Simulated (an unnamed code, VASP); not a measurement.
# SnHSeS: VASP beside the unnamed code

```
CELL_PARAMETERS angstrom
3.67026 0.00000 0.00000
-1.83513 3.17854 0.00000
0.00000 0.00000 20.33300
ATOMIC_POSITIONS crystal
Sn 0.00000 0.00000 0.28263
S 0.33333 0.66667 0.36065
Se 0.33333 0.66667 0.19672
H 0.55556 0.44444 0.43491
```

Alike in both runs: task single point; functional PBE; dispersion D3(BJ); k mesh 9 × 9 × 1; occupations gaussian, width 0.05 eV; collinear spin.

|  | VASP | unnamed code |
| --- | --- | --- |
| version | VASP 6.6.1 | unnamed code |
| potentials or method | VASP PAW PBE potentials, release 64 (Sn_d, S, Se, H) | scalar-relativistic, plane waves, PAW |
| plane-wave cutoff (eV) | 400 | 420 |
| valence electrons in the cell | 27 | 37 |

VASP gave:

```
gap on the k mesh at the Fermi level (eV)                     : none
rms of the force components (eV/Å)                            : 0.973
net moment per atom (μB)                                      : 0.04
size of the moment on the site where the two differ most (μB) : 0.04
work function, face that differs most (eV)                    : 5.16
```

What did the unnamed code give for the same quantities?

gap on the k mesh at the Fermi level (eV): none; rms of the force components (eV/Å): 0.973; net moment per atom (μB): 0.04; size of the moment on the site where the two differ most (μB): 0.08; work function, face that differs most (eV): 5.17.

Site moments also hang on the region over which each program counts them. Atom by atom the forces differ by 0.004 eV/Å (rms over components). A gap of «none» marks a metal or a gap that the smearing closes. VASP's potentials hold 27 valence electrons a cell and the unnamed code's 37, so a difference there can come from the potentials and not from the codes.

Time and hardware:

- unnamed code: 57 s of wall time on 1 thread of an Arm Neoverse V2, started by `dft run input.yaml --threads 1 --pin off --max-ram 3072MiB --backend cpu --events-out ev --progress --plain --runs-dir out`.

Each run was timed once on a host shared with other jobs, which can slow it. A time includes anything else that the run computed. The unnamed code was a development build.
